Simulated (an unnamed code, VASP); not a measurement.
## GaSb: VASP beside the unnamed code

```
Ga Sb
1.0
     0.00000    3.20839    3.05561
     3.20839    0.00000    3.05561
     3.20839    3.20839    0.00000
Ga Sb
1 1
Direct
  0.00000 0.00000 0.00000
  0.75000 0.75000 0.75000
```

Change from the starting cell: strain +0.050 along x and y, +0.000 along z, atoms carried along.

Alike in both runs: task single point; functional PBEsol; k mesh 18 × 18 × 18; occupations gaussian, width 0.15 eV; no spin polarisation.

|  | VASP | unnamed code |
| --- | --- | --- |
| version | VASP 6.6.1 | unnamed code |
| potentials or method | VASP PAW PBE potentials, release 64 (Ga_d, Sb) | scalar-relativistic, plane waves, PAW |
| plane-wave cutoff (eV) | 520 | 420 |
| valence electrons in the cell | 18 | 28 |

The unnamed code gave:

- gap on the k mesh at the Fermi level (eV): 0.13
- least direct gap on the mesh (eV): 0.24
- pressure (GPa): -4.0
- traceless stress, the component that is largest in VASP (GPa): 1.24

Task: Estimate VASP's values.

Result: gap on the k mesh at the Fermi level (eV): 0.13; least direct gap on the mesh (eV): 0.24; pressure (GPa): -3.9; traceless stress, the component that is largest in VASP (GPa): 1.23.

VASP's potentials were made for PBE, not for PBEsol. VASP's potentials hold 18 valence electrons a cell and the unnamed code's 28, so a difference there can come from the potentials and not from the codes.

Spin-orbit coupling is off throughout.

Run times:

- unnamed code: 13 s of wall time on 2 threads of an Intel Xeon 6975P-C (Granite Rapids), started by `dft run input.yaml --threads 2 --pin off --max-ram 5120MiB --backend cpu --events-out ev --progress --plain --runs-dir out`.

Each run was timed once on a shared host, so it is rough. A time includes anything else that the run computed. The unnamed code was a development build.
